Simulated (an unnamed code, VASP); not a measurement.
**One calculation of Fe3Ni2, two programs**

File INCAR:

```
  ALGO = Fast
  EDIFF = 1E-6
  ENCUT = 520
  GGA = PE
  ISIF = 2
  ISMEAR = 0
  ISPIN = 2
  LASPH = T
  LCHARG = F
  LMAXMIX = 4
  LORBIT = 11
  LREAL = F
  LWAVE = F
  MAGMOM = -4 -4 -4 2 -2
  NBANDS = 34
  NELM = 150
  PREC = Accurate
  SIGMA = 0.1
```

The input KPOINTS:

```
k-points
0
Gamma
  6 6 6
```

POSCAR

```
Fe3Ni2
1.0
   -2.1184011300      2.1184011300      3.3509665500
    2.1184011300     -2.1184011300      3.3509665500
    2.1184011300      2.1184011300     -3.3509665500
Fe Ni
3 2
Direct
    0.0000000000      0.0000000000      0.0000000000
    0.2991897000      0.2991897000      0.0000000000
    0.7008103000      0.7008103000      0.0000000000
    0.5000000000      0.0000000000      0.5000000000
    0.0000000000      0.5000000000      0.5000000000
```

Input for the unnamed code:

```yaml
crystal:
  lattice:
    - [-2.11840113, 2.11840113, 3.35096655]
    - [2.11840113, -2.11840113, 3.35096655]
    - [2.11840113, 2.11840113, -3.35096655]
  atoms:
    - { symbol: Fe, position: [0.0, 0.0, 0.0], spin: -4.0 }
    - { symbol: Fe, position: [0.2991897, 0.2991897, 0.0], spin: -4.0 }
    - { symbol: Fe, position: [0.7008103, 0.7008103, 0.0], spin: -4.0 }
    - { symbol: Ni, position: [0.5, 0.0, 0.5], spin: 2.0 }
    - { symbol: Ni, position: [0.0, 0.5, 0.5], spin: -2.0 }
basis:
  ecutwfc: 420
kpoints:
  mp_grid: { grid: [6, 6, 6] }
hamiltonian:
  xc: pbe
scf:
  occupations: { method: gaussian, width: 0.1 }
  lower_state_search: "off"
output:
  forces: true
  stress: true
  eigenvalues: true
  populations: true
magnetization:
  spin_polarized: true
```

Alike in both runs: task single point; functional PBE; k mesh 6 × 6 × 6; occupations gaussian, width 0.1 eV; collinear spin.

```csv
,VASP,unnamed code
version,VASP 6.6.1,unnamed code
potentials or method,"VASP PAW PBE potentials, release 64 (Fe, Ni), cutoff 520 eV","scalar-relativistic, plane waves, PAW"
valence electrons in the cell,44,84
```

The unnamed code gave:

```
gap on the k mesh at the Fermi level (eV)                     : none
pressure (GPa)                                                : 19.0
traceless stress, the component that is largest in VASP (GPa) : 7.04
rms of the force components (eV/Å)                            : 1.056
net moment per atom (μB)                                      : 1.52
size of the moment on the site where the two differ most (μB) : 2.28
```

**Question.** Which values does VASP return?

**Answer.** gap on the k mesh at the Fermi level (eV): none; pressure (GPa): 18.3; traceless stress, the component that is largest in VASP (GPa): 6.47; rms of the force components (eV/Å): 1.013; net moment per atom (μB): 1.53; size of the moment on the site where the two differ most (μB): 2.47.

Site moments also hang on the region over which each program counts them. Atom by atom the forces differ by 0.043 eV/Å (rms over components). A gap of «none» marks a metal or a gap that the smearing closes. VASP's potentials hold 44 valence electrons a cell and the unnamed code's 84, so a difference there can come from the potentials and not from the codes. The unnamed code's warnings: seeded moment not kept.

How long it took:

- unnamed code: 13 s of wall time on 4 threads of an Arm Neoverse V2, started by `dft run input.yaml --threads 4 --pin off --max-ram 8192MiB --backend cpu --events-out ev --progress --plain --runs-dir out`.

Each run was timed once on a host shared with other jobs, which can slow it. A time includes anything else that the run computed. The unnamed code was a development build.
